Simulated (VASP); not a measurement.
Write the native input for VASP 6.6.1 that does the following.

```
Task                   : relaxation of cell and atoms
Functional             : PBE
Potentials or basis    : VASP PAW PBE potentials, release 64 (Si, O)
Cutoff                 : 600 eV
k mesh                 : 4 × 4 × 2
Occupations            : gaussian, width 0.1 eV
Spin                   : no spin polarisation
Dipole correction      : no
Further INCAR settings : ALGO = Normal; EDIFF = 1e-07; IBRION = 2; EDIFFG = -0.04; NSW = 90; ISIF = 3
```

The structure of SiO2 lies in POSCAR:

```
SiO2
1.0
    4.3960464337     -2.5850988147      0.0000000000
    4.3960464337      2.5850988147      0.0000000000
   -2.8982775963      0.0000000000      8.3877528419
Si O
4 8
Direct
    0.6460417684      0.1026384930      0.3751757494
    0.1026384930      0.6460417684      0.8751757494
    0.2668430828      0.7315380190      0.2498907944
    0.7315380190      0.2668430828      0.7498907944
    0.4958153364      0.3865016469      0.2806898532
    0.8330485069      0.9487171716      0.8045645466
    0.2239862754      0.7398871362      0.0625105728
    0.7398871362      0.2239862754      0.5625105728
    0.4057793962      0.9670938185      0.3563679365
    0.9670938185      0.4057793962      0.8563679365
    0.9487171716      0.8330485069      0.3045645466
    0.3865016469      0.4958153364      0.7806898532
```

One way to write it, as run:

INCAR

```
SYSTEM = SiO2
PREC = Accurate
ENCUT = 600
EDIFF = 1E-7
ISMEAR = 0
SIGMA = 0.1
LREAL = .FALSE.
LASPH = .TRUE.
NELM = 120
ALGO = Normal
ISIF = 3
LWAVE = .FALSE.
LCHARG = .FALSE.
GGA = PE
IBRION = 2
NSW = 90
EDIFFG = -0.04
GGA_COMPAT = .FALSE.
NELMIN = 4
```

KPOINTS

```
Automatic mesh
0
G
  4 4 2
  0 0 0
```

Potentials or basis: VASP PAW PBE potentials, release 64 (Si, O).

Run with:

```console
$ cat potpaw_PBE.64/Si/POTCAR potpaw_PBE.64/O/POTCAR > POTCAR
$ mpirun -np 1 vasp_std > vasp.out
```

Results of the run:

```yaml
Relaxed_volume: 15.85 Å³/atom
Relaxed_cell: a = 5.094 Å, b = 5.094 Å, c = 8.870 Å, α = 106.30°, β = 106.30°, γ = 60.90°
Space_group_after_relaxing_to_0.05_Å: Cc (No. 9)
Energy_gained_by_relaxing: 1.1 meV/atom
Ionic_steps: 10
Pressure_after_relaxing: -0.2 GPa
Largest_force_after_relaxing: 0.034 eV/Å
Band_gap_on_the_k_mesh: 5.54 eV, indirect (least direct gap 5.58 eV)
```

Run time: 19 min on 1 thread of Intel(R) Xeon(R) Platinum 8259CL CPU @ 2.50GHz (Skylake/Cascade Lake), on a shared host, peak memory 0.4 GiB.
